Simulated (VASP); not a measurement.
# CdSe (P6_3mc) in VASP: further runs, part 2 of 2

VASP 6.6.1. The steps go on from the part before.

### Step 3. Single point, r2SCAN (atoms moved along the polar distortion)

Contents of POSCAR:

```
CdSe
1.0
    4.3021423044      0.0000000000      0.0000000000
   -2.1510711522      3.7257645263      0.0000000000
    0.0000000000      0.0000000000      7.0214577968
Cd Se
2 2
Direct
    0.3333333333      0.6666666667     -0.0371460416
    0.6666666667      0.3333333333      0.4628539584
    0.3333333333      0.6666666667      0.4131460416
    0.6666666667      0.3333333333      0.9131460416
```

Contents of INCAR.step1:

```
PREC = Accurate
ENCUT = 520
ISMEAR = 0
SIGMA = 0.01
LREAL = False
LASPH = True
NELM = 100
NBANDS = 26
GGA = PE
ALGO = Normal
EDIFF = 1E-4
LWAVE = True
LCHARG = False
```

Contents of INCAR.step2:

```
PREC = Accurate
ENCUT = 520
EDIFF = 1E-7
ISMEAR = 0
SIGMA = 0.01
LREAL = False
LASPH = True
NELM = 100
ALGO = Normal
ISIF = 2
LWAVE = False
LCHARG = False
METAGGA = R2SCAN
LMIXTAU = True
NBANDS = 26
ISTART = 1
```

Contents of KPOINTS:

```
regular mesh
0
Gamma
  9 9 6
```

Potentials or basis: VASP PAW PBE potentials, release 64 (Cd, Se).

On the command line:

```sh
$ cat potpaw_PBE.64/Cd/POTCAR potpaw_PBE.64/Se/POTCAR > POTCAR
$ cp INCAR.step1 INCAR
$ mpirun -np 1 vasp_std > vasp.out
$ cp INCAR.step2 INCAR
$ mpirun -np 1 vasp_std > vasp.out
```

OUTCAR:

```text
PREC = Accurate
   ENCUT = 520
   EDIFF = 1E-7
   ISMEAR = 0
   LREAL = False
   LASPH = True
   NELM = 100
   ISIF = 2
   METAGGA = R2SCAN
   ISTART = 1

 ion  position               nearest neighbor table
   1  0.333  0.667  0.963-   4 2.51   4 2.51   4 2.51   3 3.16
   2  0.667  0.333  0.463-   3 2.51   3 2.51   3 2.51   4 3.16
   3  0.333  0.667  0.413-   2 2.51   2 2.51   2 2.51   1 3.16
   4  0.667  0.333  0.913-   1 2.51   1 2.51   1 2.51   2 3.16

  LATTYP: Found a hexagonal cell.
 ALAT       =     4.3021423044
 C/A-ratio  =     1.6320840409

  Lattice vectors:

 A1 = (   4.3021423044,   0.0000000000,   0.0000000000)
 A2 = (  -2.1510711522,   3.7257645263,   0.0000000000)
 A3 = (   0.0000000000,   0.0000000000,   7.0214577968)

Analysis of symmetry for initial positions (statically):
=====================================================================
 Subroutine PRICEL returns:
 Original cell was already a primitive cell.

 Routine SETGRP: Setting up the symmetry group for a
 hexagonal supercell.

 Subroutine GETGRP returns: Found 12 space group operations
 (whereof  6 operations were pure point group operations)
 out of a pool of 24 trial point group operations.

The static configuration has the point symmetry C_3v.
 The point group associated with its full space group is C_6v.

Analysis of symmetry for dynamics (positions and initial velocities):
=====================================================================
 Subroutine PRICEL returns:
 Original cell was already a primitive cell.

 Routine SETGRP: Setting up the symmetry group for a
 hexagonal supercell.

 Subroutine GETGRP returns: Found 12 space group operations
 (whereof  6 operations were pure point group operations)
 out of a pool of 24 trial point group operations.

The dynamic configuration has the point symmetry C_3v.
 The point group associated with its full space group is C_6v.

 Subroutine INISYM returns: Found 12 space group operations
 (whereof  6 operations are pure point group operations),
 and found     1 'primitive' translations

----------------------------------------------------------------------------------------

                                     Primitive cell

  volume of cell :     112.5453

  direct lattice vectors                    reciprocal lattice vectors
     4.302142304  0.000000000  0.000000000     0.232442334  0.134200644  0.000000000
    -2.151071152  3.725764526  0.000000000     0.000000000  0.268401289  0.000000000
     0.000000000  0.000000000  7.021457797     0.000000000  0.000000000  0.142420567

  length of vectors
     4.302142304  4.302142304  7.021457797     0.268401289  0.268401289  0.142420567

  position of ions in fractional coordinates (direct lattice)
     0.333333333  0.666666667  0.962853958
     0.666666667  0.333333333  0.462853958
     0.333333333  0.666666667  0.413146042
     0.666666667  0.333333333  0.913146042

  ion indices of the primitive-cell ions
   primitive index   ion index
                 1           1
                 2           2
                 3           3
                 4           4

----------------------------------------------------------------------------------------

 KPOINTS: regular mesh

Automatic generation of k-mesh.
 Grid dimensions read from file:
 generate k-points for:    9    9    6

 Generating k-lattice:

  Cartesian coordinates                     Fractional coordinates (reciprocal lattice)
     0.025826926  0.014911183  0.000000000     0.111111111 -0.000000000  0.000000000
     0.000000000  0.029822365  0.000000000     0.000000000  0.111111111  0.000000000
     0.000000000  0.000000000  0.023736761     0.000000000  0.000000000  0.166666667

  Length of vectors
     0.029822365  0.029822365  0.023736761

  Shift w.r.t. Gamma in fractional coordinates (k-lattice)
     0.000000000  0.000000000  0.000000000

 Subroutine IBZKPT returns following result:
 ===========================================

 Found     48 irreducible k-points:

 Following reciprocal coordinates:
            Coordinates               Weight
  0.000000  0.000000  0.000000      1.000000
  0.111111 -0.000000  0.000000      6.000000
  0.222222 -0.000000  0.000000      6.000000
  0.333333 -0.000000  0.000000      6.000000
  0.444444 -0.000000  0.000000      6.000000
  0.111111  0.111111  0.000000      6.000000
[... 16 lines left out ...]
  0.333333  0.222222  0.166667     24.000000
  0.333333  0.333333  0.166667      4.000000
 [... further k-points ...]
   k-points           NKPTS =     48   k-points in BZ     NKDIM =     48   number of bands    NBANDS=     26
   number of dos      NEDOS =    301   number of ions     NIONS =      4
   total plane-waves  NPLWV =  55296
   dimension x,y,z NGX =    32 NGY =   32 NGZ =   54
   dimension x,y,z NGXF=    64 NGYF=   64 NGZF=  108
   ions per type =               2   2
   NGX,Y,Z   is equivalent  to a cutoff of  12.37, 12.37, 12.79 a.u.
   NGXF,Y,Z  is equivalent  to a cutoff of  24.73, 24.73, 25.57 a.u.
 SYSTEM =  unknown system
   PREC   = accura    normal or accurate (medium, high low for compatibility)
   ISTART =      1    job   : 0-new  1-cont  2-samecut
   ICHARG =      0    charge: 1-file 2-atom 10-const
   ISPIN  =      1    spin polarized calculation?
   LNONCOLLINEAR =      F non collinear calculations
   LSORBIT =      F    spin-orbit coupling
   LASPH  =      T    aspherical Exc in radial PAW
   ENCUT  =  520.0 eV  38.22 Ry    6.18 a.u.   8.00  8.00 13.06*2*pi/ulx,y,z
   NELM   =    100;   NELMIN=  2; NELMDL=  0     # of ELM steps
   EDIFF  = 0.1E-06   stopping-criterion for ELM
   LREAL  =      F    real-space projection
   EDIFFG = 0.1E-05   stopping-criterion for IOM
   NSW    =      0    number of steps for IOM
   IBRION =     -1    ionic relax: 0-MD 1-quasi-New 2-CG
   NFREE  =      0    steps in history (QN), initial steepest desc. (CG)
   ISIF   =      2    stress and relaxation
   ISYM   =      2    0-nonsym 1-usesym 2-fastsym
   POTIM  = 0.5000    time-step for ionic-motion
   TEBEG  =    0.0;   TEEND  =   0.0 temperature during run
   PSTRESS=    0.0 pullay stress
   NELECT =      36.0000    total number of electrons
   NUPDOWN=      -1.0000    fix difference up-down
   EMIN   =  10.00;   EMAX   =-10.00  energy-range for DOS
   EFERMI =   0.00;   METHOD = LEGACY
   ISMEAR =     0;   SIGMA  =   0.01  broadening in eV -4-tet -1-fermi 0-gaus
   EFERMI_NEDOS =   21; number of points for ismear=-14 and -15
   IALGO  =     38    algorithm
   IMIX   =      4    mixing-type and parameters
     AMIX     =   0.40;   BMIX     =  1.00
     AMIX_MAG =   1.60;   BMIX_MAG =  1.00
  volume/ion in A,a.u.               =      28.14       189.87
  Fermi-wavevector in a.u.,A,eV,Ry     =   1.119609  2.115755 17.055244  1.253525
  Thomas-Fermi vector in A             =   2.256250
   LORBIT       =      0    0 simple, 1 ext, 2 COOP (PROOUT), +10 PAW based schemes
   METAGGA = R2SCAN    functional components
   LHFCALC =     F    Hartree Fock is set to
   AEXX    =    0.0000 exact exchange contribution
   IVDW    =     0    specifies the selected vdW correction
   LEPSILON=     F    determine dielectric tensor
   LRPA    =     F    only Hartree local field effects (RPA)
 non-spin polarized calculation
 Gauss-broadening in eV      SIGMA  =   0.01
  energy-cutoff  :      520.00
  volume of cell :      112.55
 maximum number of plane-waves:      3048
 NGX is ok and might be reduce to    32

 number of electron      35.9999998 magnetization

 Free energy of the ion-electron system (eV)
  ---------------------------------------------------
  ext. energy  EPLUGINS =         0.00000000
  ---------------------------------------------------
  free energy    TOTEN  =       -71.19296937 eV

  energy without entropy =      -71.19296937  energy(sigma->0) =      -71.19296937

 E-fermi :   0.6146     XC(G=0):  -9.3994

 val. band max:        0.5494665232   @ k =   0.0000   0.0000   0.0000
 cond. band min:       1.9717547762   @ k =   0.0000   0.0000   0.0000
 fundamental gap:      1.4222882530
 Fermi energy:         0.6146297871

 k-point     1 :       0.0000    0.0000    0.0000
  band No.  band energies     occupation
      1     -12.5462      2.00000
      2     -12.2255      2.00000
      3      -7.8336      2.00000
      4      -7.8336      2.00000
      5      -7.8275      2.00000
      6      -7.8275      2.00000
[... 18 lines left out ...]
     25       8.0614      0.00000
     26       8.8259      0.00000
[... 644 lines left out ...]
      4      -7.5016      2.00000
      5      -7.4758      2.00000
      6      -7.4758      2.00000
[... 18 lines left out ...]
     25       9.6191      0.00000
     26       9.6191      0.00000

 [... further k-points ...]
[... 5 lines left out ...]
  --------------------------------------------------------------------------------------
  -------------------------------------------------------------------------------------
  Total        5.3753536      5.3753536     -1.2938513      0.0000000      0.0000000      0.0000000
  in kB       76.5226770     76.5226770    -18.4190603      0.0000000      0.0000000      0.0000000
  external PRESSURE =      44.8754312 kB  Pullay stress =       0.0000000 kB

 VOLUME and BASIS-vectors are now :
 -----------------------------------------------------------------------------
  energy-cutoff  :      520.00
  volume of cell :      112.55
      direct lattice vectors                 reciprocal lattice vectors
     4.302142304  0.000000000  0.000000000     0.232442334  0.134200644  0.000000000
    -2.151071152  3.725764526  0.000000000     0.000000000  0.268401289  0.000000000
     0.000000000  0.000000000  7.021457797     0.000000000  0.000000000  0.142420567

 POSITION                                       TOTAL-FORCE (eV/Angst)
 -----------------------------------------------------------------------------------
     -0.00000      2.48384      6.76064        -0.000000      0.000000      0.674039
      2.15107      1.24192      3.24991         0.000000     -0.000000      0.674039
     -0.00000      2.48384      2.90089         0.000000     -0.000000     -0.674039
      2.15107      1.24192      6.41162        -0.000000      0.000000     -0.674039
 -----------------------------------------------------------------------------------
    total drift:                               -0.000000     -0.000000      0.001712

  FREE ENERGIE OF THE ION-ELECTRON SYSTEM (eV)
  ---------------------------------------------------
  free  energy   TOTEN  =       -71.1929693747 eV

  energy  without entropy=      -71.1929693747  energy(sigma->0) =      -71.19296937
```

Wall time 7.9 min (1 thread of Intel Xeon 6975P-C (Granite Rapids), shared host); peak memory 0.31 GiB.

Results:

| Property | Result |
| --- | --- |
| Free energy | -71.1930 eV |
| Pressure | 4.5 GPa |
| Largest force | 0.674 eV/Å |
| Band gap on the k mesh | 1.42 eV |

Forces in eV/Å, atoms in the order of the input:
```
Cd   0.000  0.000  0.674
Cd   0.000  0.000  0.674
Se   0.000  0.000 -0.674
Se   0.000  0.000 -0.674
```

Stress tensor (GPa, compression positive):
```
 7.65  0.00  0.00
 0.00  7.65  0.00
 0.00  0.00 -1.84
```

Caveat: the cell differs from its parent crystal (atoms moved along the polar distortion); the stress differs along the axes, from -2 to 8 GPa; the PAW data sets were made with another functional, which shifts forces and pressure a little.
